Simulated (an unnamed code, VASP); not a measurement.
## HfB: VASP beside the unnamed code

```
Hf B
1.0
     1.69086    0.97622    2.47976
    -1.69086    0.97622    2.47976
     0.00000   -1.95243    2.47976
Hf B
1 1
Cartesian
  0.0000 0.0000 3.4965
  0.0000 0.0000 0.2231
```

Alike in both runs: task single point; functional PBE; k mesh 6 × 6 × 6; occupations gaussian, width 0.1 eV; no spin polarisation.

```csv
,VASP,unnamed code
version,VASP 6.6.1,unnamed code
potentials or method,"VASP PAW PBE potentials, release 64 (Hf_pv, B), cutoff 520 eV","scalar-relativistic, plane waves, PAW"
valence electrons in the cell,13,29
```

|  | VASP | unnamed code | unnamed code less VASP |
| --- | --- | --- | --- |
| gap on the k mesh at the Fermi level (eV) | none | none | - |
| rms of the force components (eV/Å) | 2.109 | 2.106 | -0.0025 |

Atom by atom the forces differ by 0.003 eV/Å (rms over components). A gap of «none» marks a metal or a gap that the smearing closes. VASP's potentials hold 13 valence electrons a cell and the unnamed code's 29, so a difference there can come from the potentials and not from the codes.

The k mesh is coarse, so the values compare programs but aren't converged. Neither program's run includes spin-orbit coupling.

Cost of the runs:

|  | VASP | unnamed code |
| --- | --- | --- |
| wall time | not given | 1.5 s |
| run on | 1 core | 1 thread |
| processor | AMD EPYC 9R45 (Zen 5) | Arm Neoverse V2 |
| launch command | `mpirun -np 1 vasp_std > vasp.out` | `dft run input.yaml --threads 1 --pin off --max-ram 2560MiB --backend cpu --events-out ev --progress --plain --runs-dir out` |

Each run was timed once on a shared host, so it is rough. A time includes anything else that the run computed. The unnamed code was a development build.
